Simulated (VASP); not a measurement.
A run of VASP 6.6.1 is set up as follows.

INCAR

```
PREC = Accurate ; ENCUT = 520
EDIFF = 1E-6 ; ISMEAR = 0
SIGMA = 0.1 ; LREAL = False
LASPH = True ; NELM = 60
ALGO = Normal ; ISIF = 2
LWAVE = False ; LCHARG = True
GGA = PE ; LELF = True
LVHAR = True ; NBANDS = 24
```

File KPOINTS:

```
Automatic mesh
0
Gamma
  18 18 18
```

The input POSCAR:

```
WAuC2
1.0
    1.4019426062      0.8094119410      4.9899441632
   -1.4019426062      0.8094119410      4.9899441632
    0.0000000000     -1.6188238822      4.9899441632
Au W C
1 1 2
Direct
    0.5000000000      0.5000000000      0.5000000000
    0.0000000000      0.0000000000      0.0000000000
    0.7259662716      0.7259662716      0.7259662716
    0.2740337284      0.2740337284      0.2740337284
```

Potentials or basis: VASP PAW PBE potentials, release 64 (Au, W_sv, C).

The run is started by

```bash
$ cat potpaw_PBE.64/Au/POTCAR potpaw_PBE.64/W_sv/POTCAR potpaw_PBE.64/C/POTCAR > POTCAR
$ mpirun -np 1 vasp_std > vasp.out
```

(1) Estimate the pressure.

(2) Predict the largest force.

(3) What does it give for the band gap on the k mesh?

## Answers

(1) 210.1 GPa.

(2) 9.681 eV/Å.

(3) zero (an odd number of electrons rules out a gap without spin polarisation).

Caveat: the cell differs from its parent crystal (Ta replaced by Au, lengths x 0.958, strained); the stress differs along the axes, from 182 to 224 GPa; spin-orbit coupling is left out, which moves the levels of the heavy elements; an odd number of electrons without spin polarisation forces a metal; a magnetic or distorted state may lie lower.

The PBE single point behind this (4 atoms in its input) took 9.6 min (wall time) on one MPI rank of Intel Xeon Platinum 8488C (Sapphire Rapids). The host was shared with other jobs.
